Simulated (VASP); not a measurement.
The system is ZrS.

```
Zr S
1.0
     0.00000    2.56714    2.56714
     2.56714    0.00000    2.56714
     2.56714    2.56714    0.00000
Zr S
1 1
Direct
  0.00000 0.00000 0.00000
  0.50000 0.50000 0.50000
```

Base run:

```yaml
Program: VASP 6.6.1
Functional: LDA
Potentials_or_basis: VASP PAW LDA potentials, release 64 (Zr_sv, S)
Cutoff: 520 eV
k_mesh: 16 × 16 × 16
Occupations: gaussian, width 0.15 eV
Spin: collinear spin
Starting_moments: "[0.8, 0.0] μB"
Fixed_moment: 0.8 μB
```

Its results: pressure 1.9 GPa; site moments Zr +0.46; S +0.04 μB.

Task: After a change of settings the same cell gave: pressure 1.2 GPa; site moments Zr +0.35; S +0.03 μB. Which change was it?
A. fixed moment from 0.8 μB to 1 μB; moments at the start from [0.8, 0.0] to [1.0, 0.0]
B. fixed moment from 0.8 μB to 0.6 μB; moments at the start from [0.8, 0.0] to [0.6, 0.0]
C. fixed moment from 0.8 μB to 0.2 μB; moments at the start from [0.8, 0.0] to [0.2, 0.0]

Result: B.

Caveats: the total moment is fixed, so each spin has its own Fermi level and the state may be an excited one.

Timing: 4 timed runs behind this (LDA single point; inputs of 2 atoms) took 81 to 84 s of wall time each, on one MPI rank of AMD EPYC 9R45 (Zen 5). Launch command: `mpirun -np 1 vasp_std > vasp.out`. The hosts were shared with other jobs, which can slow a run.
